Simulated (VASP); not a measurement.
Here is a VASP 6.6.1 calculation.

File INCAR:

```
PREC     = Accurate       # precision mode
ENCUT    = 600            # plane-wave cutoff, eV
EDIFF    = 1E-6           # SCF threshold, eV
ISMEAR   = 0              # smearing method
SIGMA    = 0.1            # smearing width, eV
LREAL    = False          # projectors in reciprocal space
LASPH    = True           # aspherical terms in the spheres
NELM     = 120            # most SCF steps
ALGO     = Normal         # electronic algorithm
ISIF     = 2              # what is computed and relaxed
LWAVE    = False          # write WAVECAR
LCHARG   = False          # write CHGCAR
GGA      = PE             # functional
NBANDS   = 46             # bands
GGA_COMPAT= False
```

KPOINTS

```
Automatic mesh
0
Gamma
  4 4 4
```

POSCAR

```
Ga3W2F
1.0
    3.9093282400      0.0000000000      0.0000000000
    0.0000000000      3.9093282400      0.0000000000
    0.0000000000      0.0000000000      6.4224243200
Ga W F
3 2 1
Direct
    0.5000000000      0.0000000000      0.0000000000
    0.0000000000      0.5000000000      0.0000000000
    0.5000000000      0.5000000000      0.0000000000
    0.5000000000      0.5000000000      0.6586967500
    0.5000000000      0.5000000000      0.3413032500
    0.0000000000      0.0000000000      0.5000000000
```

Potentials or basis: VASP PAW PBE potentials, release 64 (Ga_d, W_sv, F).

Launch:

```sh
$ cat potpaw_PBE.64/Ga_d/POTCAR potpaw_PBE.64/W_sv/POTCAR potpaw_PBE.64/F/POTCAR > POTCAR
$ mpirun -np 1 vasp_std > vasp.out
```

Question: Predict the largest force.

Answer: 0.279 eV/Å.

Question: Estimate the band gap on the k mesh.

Answer: Zero (bands 37 and 38 overlap by 0.70 eV).

Stress tensor (GPa, compression positive):
```
53.60  0.00  0.00
 0.00 53.60  0.00
 0.00  0.00 68.21
```

Caveat: the k points lie up to 0.40 Å⁻¹ apart, too coarse for converged energies and pressures of a metal; atoms lie so close that the PAW spheres overlap strongly, which falsifies energies and pressures; spin-orbit coupling is left out, which moves the levels of the heavy elements.

The PBE single point behind this (6 atoms in its input) needed 2.1 min on one MPI rank of virtual AMD Turin. The host was shared with other jobs.
